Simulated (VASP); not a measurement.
The system is LiV.

```
CELL_PARAMETERS angstrom
3.27000 0.00000 0.00000
0.00000 3.27000 0.00000
0.00000 0.00000 3.27000
ATOMIC_POSITIONS crystal
Li 0.00000 0.00000 0.00000
V 0.50000 0.50000 0.50000
```

```yaml
Program: VASP 6.6.1
Task: relaxation of volume and atoms at fixed shape
Functional: PBE
Potentials_or_basis: VASP PAW PBE potentials, release 64 (Li_sv, V_sv)
Cutoff: 600 eV
k_mesh: 13 × 13 × 13
Occupations: gaussian, width 0.05 eV
Spin: collinear spin, ferromagnetic start
Starting_moments: "[0.0, 1.5] μB"
```

At the start: pressure -12.6 GPa; volume 17.48 Å³/atom.

Problem. Where does the relaxation end?

Solution. Over 4 steps the energy falls by 219.8 meV/atom and the volume is 13.10 Å³/atom (-25.1 %); space group Pm-3m (No. 221, to 0.1 Å) before and after; moment 0.00 μB per cell.

Step by step:
| step | energy change (eV) | largest force (eV/Å) | pressure (GPa) | volume (Å³) |
| --- | --- | --- | --- | --- |
| 1 | 0.0000 | 0.0000 | -12.58 | 34.97 |
| 2 | -0.3981 | 0.0000 | -5.50 | 28.47 |
| 3 | -0.4389 | 0.0000 | -0.76 | 26.49 |
| 4 | -0.4396 | 0.0000 | 0.08 | 26.20 |

Final structure:
```
CELL_PARAMETERS angstrom
2.97026 0.00000 0.00000
0.00000 2.97026 0.00000
0.00000 0.00000 2.97026
ATOMIC_POSITIONS crystal
Li 0.00000 0.00000 0.00000
V 0.50000 0.50000 0.50000
```

Caveat: the cutoff is under 1.25 times the usual one of these potentials, so pressure, stress and relaxed cells hold a basis-set (Pulay) error; the volume moved by over 15 % at a fixed basis, so the end points are rough; the moments typed at the start vanished in this run.

Timing: the PBE cell relaxation behind this (2 atoms in its input) took 2.3 min of wall time on one MPI rank of Intel Xeon 6975P-C (Granite Rapids). Launch command: `mpirun -np 1 vasp_std > vasp.out`. The host was shared with other jobs.
